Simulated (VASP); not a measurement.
# Zr3S (P6_322) in VASP: notebook

Zr3S is run at these levels: PBE; tasks: single point, relaxation of cell and atoms.

All numbers are computed with VASP 6.6.1; they aren't measurements. Logs are shortened: lines on timing, memory, paths and dates and some standing lists are left out, and cuts for length are marked.

### 1 The cell of the first run

The structure is hexagonal, space group P6_322 (No. 182). The conventional cell has a = 5.916 Å, b = 5.916 Å, c = 5.744 Å, α = 90.00°, β = 90.00°, γ = 120.00°. Zr (site symmetry 2) has 2 S at 2.47 Å and 2 Zr at 3.27 Å within 3.3 Å. S (site symmetry 32) has 6 Zr at 2.47 Å within 3.3 Å.

### 2 Single point, PBE

Contents of INCAR:

```
SYSTEM = Zr3S
ALGO = Normal ; EDIFF = 1E-6
ENCUT = 520 ; GGA = PE
ISIF = 2 ; ISMEAR = 0
LASPH = .TRUE. ; LCHARG = .FALSE.
LREAL = .FALSE. ; LWAVE = .FALSE.
NBANDS = 52 ; NELM = 80
PREC = Accurate ; SIGMA = 0.1
```

Contents of KPOINTS:

```
k-points
0
G
  6 6 4
  0 0 0
```

Contents of POSCAR:

```
Zr3S
1.0
    5.9163804808      0.0000000000      0.0000000000
   -2.9581902404      5.1237357948      0.0000000000
    0.0000000000      0.0000000000      5.7437332224
Zr S
6 2
Direct
    0.0000000000      0.6809233946      0.5000000000
    0.0000000000      0.3190766054      0.0000000000
    0.6809233946      0.6809233946      0.0000000000
    0.6809233946      0.0000000000      0.5000000000
    0.3190766054      0.3190766054      0.5000000000
    0.3190766054      0.0000000000      0.0000000000
    0.6666666667      0.3333333333      0.7500000000
    0.3333333333      0.6666666667      0.2500000000
```

Potentials or basis: VASP PAW PBE potentials, release 64 (Zr_sv, S).

Started as:

```sh
cat potpaw_PBE.64/Zr_sv/POTCAR potpaw_PBE.64/S/POTCAR > POTCAR
mpirun -np 1 vasp_std > vasp.out
```

OUTCAR:

```text
SYSTEM = Zr3S
   EDIFF = 1E-6
   ENCUT = 520
   GGA = PE
   ISIF = 2
   ISMEAR = 0
   LASPH = .TRUE.
   LREAL = .FALSE.
   NELM = 80
   PREC = Accurate

 ion  position               nearest neighbor table
   1  0.000  0.681  0.500-   8 2.47   7 2.47   5 3.27   4 3.27   6 3.44   6 3.44   3 3.44   3 3.44
                             4 3.49   5 3.49   5 3.49   4 3.49   2 3.58   2 3.58
   2  0.000  0.319  0.000-   7 2.47   8 2.47   3 3.27   6 3.27   4 3.44   4 3.44   5 3.44   5 3.44
                             6 3.49   3 3.49   3 3.49   6 3.49   1 3.58   1 3.58
   3  0.681  0.681  0.000-   7 2.47   8 2.47   2 3.27   6 3.27   4 3.44   4 3.44   1 3.44   1 3.44
                             6 3.49   2 3.49   2 3.49   6 3.49   5 3.58   5 3.58
   4  0.681  0.000  0.500-   7 2.47   8 2.47   5 3.27   1 3.27   2 3.44   3 3.44   2 3.44   3 3.44
                             1 3.49   5 3.49   5 3.49   1 3.49   6 3.58   6 3.58
   5  0.319  0.319  0.500-   8 2.47   7 2.47   1 3.27   4 3.27   6 3.44   6 3.44   2 3.44   2 3.44
                             4 3.49   1 3.49   1 3.49   4 3.49   3 3.58   3 3.58
   6  0.319  0.000  0.000-   8 2.47   7 2.47   2 3.27   3 3.27   5 3.44   1 3.44   5 3.44   1 3.44
                             2 3.49   3 3.49   3 3.49   2 3.49   4 3.58   4 3.58
   7  0.667  0.333  0.750-   4 2.47   2 2.47   1 2.47   6 2.47   3 2.47   5 2.47
   8  0.333  0.667  0.250-   6 2.47   1 2.47   2 2.47   4 2.47   5 2.47   3 2.47

  LATTYP: Found a hexagonal cell.
 ALAT       =     5.9163804808
 C/A-ratio  =     0.9708187702

  Lattice vectors:

 A1 = (   5.9163804808,   0.0000000000,   0.0000000000)
 A2 = (  -2.9581902404,   5.1237357948,   0.0000000000)
 A3 = (   0.0000000000,   0.0000000000,   5.7437332224)

Analysis of symmetry for initial positions (statically):
=====================================================================
 Subroutine PRICEL returns:
 Original cell was already a primitive cell.

 Routine SETGRP: Setting up the symmetry group for a
 hexagonal supercell.

 Subroutine GETGRP returns: Found 12 space group operations
 (whereof  6 operations were pure point group operations)
 out of a pool of 24 trial point group operations.

The static configuration has the point symmetry D_3 .
 The point group associated with its full space group is D_6 .

Analysis of symmetry for dynamics (positions and initial velocities):
=====================================================================
 Subroutine PRICEL returns:
 Original cell was already a primitive cell.

 Routine SETGRP: Setting up the symmetry group for a
 hexagonal supercell.

 Subroutine GETGRP returns: Found 12 space group operations
 (whereof  6 operations were pure point group operations)
 out of a pool of 24 trial point group operations.

The dynamic configuration has the point symmetry D_3 .
 The point group associated with its full space group is D_6 .

 Subroutine INISYM returns: Found 12 space group operations
 (whereof  6 operations are pure point group operations),
 and found     1 'primitive' translations

----------------------------------------------------------------------------------------

                                     Primitive cell

  volume of cell :     174.1154

  direct lattice vectors                    reciprocal lattice vectors
     5.916380481  0.000000000  0.000000000     0.169022260  0.097585047  0.000000000
    -2.958190240  5.123735795  0.000000000     0.000000000  0.195170095  0.000000000
     0.000000000  0.000000000  5.743733222     0.000000000  0.000000000  0.174102794

  length of vectors
     5.916380481  5.916380481  5.743733222     0.195170095  0.195170095  0.174102794

  position of ions in fractional coordinates (direct lattice)
     0.000000000  0.680923395  0.500000000
     0.000000000  0.319076605  0.000000000
     0.680923395  0.680923395  0.000000000
     0.680923395  0.000000000  0.500000000
     0.319076605  0.319076605  0.500000000
     0.319076605  0.000000000  0.000000000
     0.666666667  0.333333333  0.750000000
     0.333333333  0.666666667  0.250000000

  ion indices of the primitive-cell ions
   primitive index   ion index
                 1           1
                 2           2
                 3           3
                 4           4
                 5           5
                 6           6
                 7           7
                 8           8

----------------------------------------------------------------------------------------

 KPOINTS: k-points

Automatic generation of k-mesh.
 Grid dimensions read from file:
 generate k-points for:    6    6    4

 Generating k-lattice:

  Cartesian coordinates                     Fractional coordinates (reciprocal lattice)
     0.028170377  0.016264175  0.000000000     0.166666667 -0.000000000  0.000000000
     0.000000000  0.032528349  0.000000000     0.000000000  0.166666667  0.000000000
     0.000000000  0.000000000  0.043525698     0.000000000  0.000000000  0.250000000

  Length of vectors
     0.032528349  0.032528349  0.043525698

  Shift w.r.t. Gamma in fractional coordinates (k-lattice)
     0.000000000  0.000000000  0.000000000

 Subroutine IBZKPT returns following result:
 ===========================================

 Found     21 irreducible k-points:

 Following reciprocal coordinates:
            Coordinates               Weight
  0.000000  0.000000  0.000000      1.000000
  0.166667  0.000000  0.000000      6.000000
  0.333333  0.000000  0.000000      6.000000
  0.500000  0.000000  0.000000      3.000000
  0.166667  0.166667  0.000000      6.000000
  0.333333  0.166667  0.000000     12.000000
[... 13 lines left out ...]
  0.333333  0.166667  0.500000     12.000000
  0.333333  0.333333  0.500000      2.000000
   k-points           NKPTS =     21   k-points in BZ     NKDIM =     21   number of bands    NBANDS=     52
   number of dos      NEDOS =    301   number of ions     NIONS =      8
   total plane-waves  NPLWV = 110592
   dimension x,y,z NGX =    48 NGY =   48 NGZ =   48
   dimension x,y,z NGXF=    96 NGYF=   96 NGZF=   96
   ions per type =               6   2
   NGX,Y,Z   is equivalent  to a cutoff of  13.49, 13.49, 13.89 a.u.
   NGXF,Y,Z  is equivalent  to a cutoff of  26.98, 26.98, 27.79 a.u.
 SYSTEM =  Zr3S
   PREC   = accura    normal or accurate (medium, high low for compatibility)
   ISTART =      0    job   : 0-new  1-cont  2-samecut
   ICHARG =      2    charge: 1-file 2-atom 10-const
   ISPIN  =      1    spin polarized calculation?
   LNONCOLLINEAR =      F non collinear calculations
   LSORBIT =      F    spin-orbit coupling
   LASPH  =      T    aspherical Exc in radial PAW
   ENCUT  =  520.0 eV  38.22 Ry    6.18 a.u.  11.00 11.00 10.68*2*pi/ulx,y,z
   NELM   =     80;   NELMIN=  2; NELMDL= -5     # of ELM steps
   EDIFF  = 0.1E-05   stopping-criterion for ELM
   LREAL  =      F    real-space projection
   EDIFFG = 0.1E-04   stopping-criterion for IOM
   NSW    =      0    number of steps for IOM
   IBRION =     -1    ionic relax: 0-MD 1-quasi-New 2-CG
   NFREE  =      0    steps in history (QN), initial steepest desc. (CG)
   ISIF   =      2    stress and relaxation
   ISYM   =      2    0-nonsym 1-usesym 2-fastsym
   POTIM  = 0.5000    time-step for ionic-motion
   TEBEG  =    0.0;   TEEND  =   0.0 temperature during run
   PSTRESS=    0.0 pullay stress
   NELECT =      84.0000    total number of electrons
   NUPDOWN=      -1.0000    fix difference up-down
   EMIN   =  10.00;   EMAX   =-10.00  energy-range for DOS
   EFERMI =   0.00;   METHOD = LEGACY
   ISMEAR =     0;   SIGMA  =   0.10  broadening in eV -4-tet -1-fermi 0-gaus
   EFERMI_NEDOS =   21; number of points for ismear=-14 and -15
   IALGO  =     38    algorithm
   IMIX   =      4    mixing-type and parameters
     AMIX     =   0.40;   BMIX     =  1.00
     AMIX_MAG =   1.60;   BMIX_MAG =  1.00
  volume/ion in A,a.u.               =      21.76       146.87
  Fermi-wavevector in a.u.,A,eV,Ry     =   1.283972  2.426355 22.430350  1.648584
  Thomas-Fermi vector in A             =   2.416193
   LORBIT       =      0    0 simple, 1 ext, 2 COOP (PROOUT), +10 PAW based schemes
   GGA     = PE    functional components
   LHFCALC =     F    Hartree Fock is set to
   AEXX    =    0.0000 exact exchange contribution
   IVDW    =     0    specifies the selected vdW correction
   LEPSILON=     F    determine dielectric tensor
   LRPA    =     F    only Hartree local field effects (RPA)
 non-spin polarized calculation
 Gauss-broadening in eV      SIGMA  =   0.10
  energy-cutoff  :      520.00
  volume of cell :      174.12
 maximum number of plane-waves:      4716
 NGX is ok and might be reduce to    48
   NGX = 21   NGY = 21   NGZ = 21

 number of electron      83.9999995 magnetization

 Free energy of the ion-electron system (eV)
  ---------------------------------------------------
  ext. energy  EPLUGINS =         0.00000000
  ---------------------------------------------------
  free energy    TOTEN  =       -65.45314319 eV

  energy without entropy =      -65.43212942  energy(sigma->0) =      -65.44263630

 E-fermi :   8.5936     XC(G=0): -10.9171

 val. band max:        8.5099504708   @ k =   0.0000   0.0000   0.2500
 cond. band min:       8.5968098114   @ k =   0.1667   0.0000   0.0000
 fundamental gap:      0.0868593406
 Fermi energy:         8.5936208958

 k-point     1 :       0.0000    0.0000    0.0000
  band No.  band energies     occupation
      1     -40.3420      2.00000
      2     -40.2876      2.00000
      3     -40.2649      2.00000
      4     -40.2649      2.00000
      5     -40.2578      2.00000
      6     -40.2578      2.00000
[... 44 lines left out ...]
     51      10.8114      0.00000
     52      11.5465      0.00000

 k-point     2 :       0.1667    0.0000    0.0000
  band No.  band energies     occupation
      1     -40.3370      2.00000
      2     -40.2848      2.00000
      3     -40.2707      2.00000
      4     -40.2685      2.00000
      5     -40.2572      2.00000
      6     -40.2571      2.00000
[... 44 lines left out ...]
     51      10.8103      0.00000
     52      11.2399      0.00000

 k-point     3 :       0.3333    0.0000    0.0000
  band No.  band energies     occupation
      1     -40.3237      2.00000
      2     -40.2840      2.00000
      3     -40.2779      2.00000
      4     -40.2734      2.00000
      5     -40.2591      2.00000
      6     -40.2573      2.00000
[... 44 lines left out ...]
     51      10.9425      0.00000
     52      10.9876      0.00000
[... 881 lines left out ...]
 k-point    20 :       0.3333    0.1667    0.5000
  band No.  band energies     occupation
      1     -40.2931      2.00000
      2     -40.2931      2.00000
      3     -40.2759      2.00000
      4     -40.2759      2.00000
      5     -40.2687      2.00000
      6     -40.2687      2.00000
[... 44 lines left out ...]
     51      10.9442      0.00000
     52      10.9465      0.00000

 k-point    21 :       0.3333    0.3333    0.5000
  band No.  band energies     occupation
      1     -40.2878      2.00000
      2     -40.2878      2.00000
      3     -40.2763      2.00000
      4     -40.2763      2.00000
      5     -40.2737      2.00000
      6     -40.2737      2.00000
[... 44 lines left out ...]
     51      10.8986      0.00000
     52      10.8988      0.00000

------------------------ aborting loop because EDIFF is reached ----------------------------------------

  FORCE on cell =-STRESS in cart. coord.  units (eV):
  Direction    XX          YY          ZZ          XY          YZ          ZX
  --------------------------------------------------------------------------------------
  -------------------------------------------------------------------------------------
  Total        0.0888552      0.0888552      0.1860200      0.0000000      0.0000000      0.0000000
  in kB        0.8176290      0.8176290      1.7117215      0.0000000      0.0000000      0.0000000
  external PRESSURE =       1.1156599 kB  Pullay stress =       0.0000000 kB

 VOLUME and BASIS-vectors are now :
 -----------------------------------------------------------------------------
  energy-cutoff  :      520.00
  volume of cell :      174.12
      direct lattice vectors                 reciprocal lattice vectors
     5.916380481  0.000000000  0.000000000     0.169022260  0.097585047  0.000000000
    -2.958190240  5.123735795  0.000000000     0.000000000  0.195170095  0.000000000
     0.000000000  0.000000000  5.743733222     0.000000000  0.000000000  0.174102794

 POSITION                                       TOTAL-FORCE (eV/Angst)
 -----------------------------------------------------------------------------------
     -2.01430      3.48887      2.87187         0.001731     -0.002998     -0.000000
     -0.94389      1.63486      0.00000        -0.001731      0.002998      0.000000
      2.01430      3.48887      0.00000        -0.001731     -0.002998     -0.000000
      4.02860      0.00000      2.87187        -0.003462     -0.000000     -0.000000
      0.94389      1.63486      2.87187         0.001731      0.002998      0.000000
      1.88778      0.00000      0.00000         0.003462     -0.000000      0.000000
      2.95819      1.70791      4.30780        -0.000000     -0.000000     -0.000000
     -0.00000      3.41582      1.43593        -0.000000     -0.000000      0.000000
 -----------------------------------------------------------------------------------
    total drift:                               -0.000001      0.000000     -0.000000

  FREE ENERGIE OF THE ION-ELECTRON SYSTEM (eV)
  ---------------------------------------------------
  free  energy   TOTEN  =       -65.4531431884 eV

  energy  without entropy=      -65.4321294196  energy(sigma->0) =      -65.44263630
```

It took 98 s on 1 thread of Intel Xeon 6975P-C (Granite Rapids), shared host; peak memory 0.39 GiB.

Results:

```
Free energy            : -65.4531 eV
Pressure               : 0.1 GPa
Largest force          : 0.003 eV/Å
Band gap on the k mesh : zero (bands 42 and 43 overlap by 0.04 eV)
```

Forces in eV/Å, atoms in the order of the input:
```
Zr   0.002 -0.003  0.000
Zr  -0.002  0.003  0.000
Zr  -0.002 -0.003  0.000
Zr  -0.003  0.000  0.000
Zr   0.002  0.003  0.000
Zr   0.003  0.000  0.000
S    0.000  0.000  0.000
S    0.000  0.000  0.000
```

[end of part 1 of 2]

The gap in the log of VASP goes by the Fermi energy; the results here count the filled bands.